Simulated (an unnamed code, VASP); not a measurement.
Two plane-wave programs on BeZn2Te3

INCAR

```
SYSTEM = BeZn2Te3
PREC = Accurate ; ENCUT = 600
EDIFF = 1E-6 ; ISMEAR = 0
SIGMA = 0.1 ; LREAL = .FALSE.
LASPH = .TRUE. ; NELM = 80
ALGO = Normal ; ISIF = 3
LWAVE = .FALSE. ; LCHARG = .FALSE.
GGA = PE ; IBRION = 2
NSW = 80 ; EDIFFG = -0.025
```

The input KPOINTS:

```
Automatic mesh
0
G
  2 2 2
  0 0 0
```

File POSCAR:

```
BeZn2Te3
1.0
   -0.0034556197      0.0412197813     -6.9879269927
    6.2892472272     -3.7475777009      0.0248573588
   -6.2390238319     -3.6606499805      0.0185577525
Be Zn Te
2 4 6
Direct
    0.9804666067      0.8434541810      0.8544372682
    0.5082107480      0.2017701015      0.1619485383
   -0.0189990740      0.1565133537      0.5029308703
   -0.0074267225      0.4877372143      0.1634293018
    0.5162201621      0.4793673377      0.8333659221
    0.5076919027      0.8424927570      0.5084456653
    0.8578851305      0.1375725149      0.1429834849
    0.8780505093      0.5073358994      0.8273792360
    0.8875760389      0.8381137141      0.5258125015
    0.3500244787      0.8451211693      0.8481394051
    0.4145574022      0.1819320170      0.4688411409
    0.3757428176      0.4785897401      0.1622866655
```

Input for the unnamed code:

```yaml
crystal:
  lattice:
    - [-0.0034556197, 0.0412197813, -6.9879269927]
    - [6.2892472272, -3.7475777009, 0.0248573588]
    - [-6.2390238319, -3.6606499805, 0.0185577525]
  atoms:
    - { symbol: Be, position: [0.9804666067, 0.843454181, 0.8544372682] }
    - { symbol: Be, position: [0.508210748, 0.2017701015, 0.1619485383] }
    - { symbol: Zn, position: [-0.018999074, 0.1565133537, 0.5029308703] }
    - { symbol: Zn, position: [-0.0074267225, 0.4877372143, 0.1634293018] }
    - { symbol: Zn, position: [0.5162201621, 0.4793673377, 0.8333659221] }
    - { symbol: Zn, position: [0.5076919027, 0.842492757, 0.5084456653] }
    - { symbol: Te, position: [0.8578851305, 0.1375725149, 0.1429834849] }
    - { symbol: Te, position: [0.8780505093, 0.5073358994, 0.827379236] }
    - { symbol: Te, position: [0.8875760389, 0.8381137141, 0.5258125015] }
    - { symbol: Te, position: [0.3500244787, 0.8451211693, 0.8481394051] }
    - { symbol: Te, position: [0.4145574022, 0.181932017, 0.4688411409] }
    - { symbol: Te, position: [0.3757428176, 0.4785897401, 0.1622866655] }
basis:
  ecutwfc: 420
kpoints:
  mp_grid: { grid: [2, 2, 2] }
hamiltonian:
  xc: pbe
scf:
  occupations: { method: gaussian, width: 0.1 }
  lower_state_search: "off"
output:
  forces: true
  stress: true
  eigenvalues: true
relax:
  adjacent_minimum: "off"
  f_tol: 0.025
  max_steps: 60
  cell: { stress_tol: 0.25 }
```

Change from the starting cell: cell x1, atoms moved at random (sigma 0.1 Å) and cell strained at random (1.5 %), then relaxed without symmetry.

Alike in both runs: task relaxation of cell and atoms; functional PBE; k mesh 2 × 2 × 2; occupations gaussian, width 0.1 eV; no spin polarisation.

|  | VASP | unnamed code |
| --- | --- | --- |
| version | VASP 6.6.1 | unnamed code |
| potentials or method | VASP PAW PBE potentials, release 64 (Be, Zn, Te) | scalar-relativistic, plane waves, PAW |
| plane-wave cutoff (eV) | 600 | 420 |
| valence electrons in the cell | 88 | 148 |

|  | VASP | unnamed code | unnamed code less VASP |
| --- | --- | --- | --- |
| gap on the k mesh at the Fermi level, each at its own relaxed structure (eV) | 1.73 | 1.74 | +0.006 |
| relaxed volume (Å³/atom) | 27.06 | 27.00 | -0.060 |
| relaxed length of the cell vector where the two differ most in proportion (Å) | 7.339 | 7.331 | -0.0086 |

VASP's potentials hold 88 valence electrons a cell and the unnamed code's 148, so a difference there can come from the potentials and not from the codes.

The k mesh is coarse, so the values compare programs but aren't converged. Neither program's run includes spin-orbit coupling.

Time and hardware:

- unnamed code: 143 s of wall time on 1 thread of an Intel Xeon at 2.5 GHz (Skylake/Cascade Lake), started by `dft run input.yaml --threads 1 --pin off --max-ram 2560MiB --backend cpu --events-out ev --progress --plain --runs-dir out`.

Each time is that of a single run on a host shared with other jobs, which can slow it. The unnamed code's time covers its whole relaxation, of 5 steps. The unnamed code was a development build.
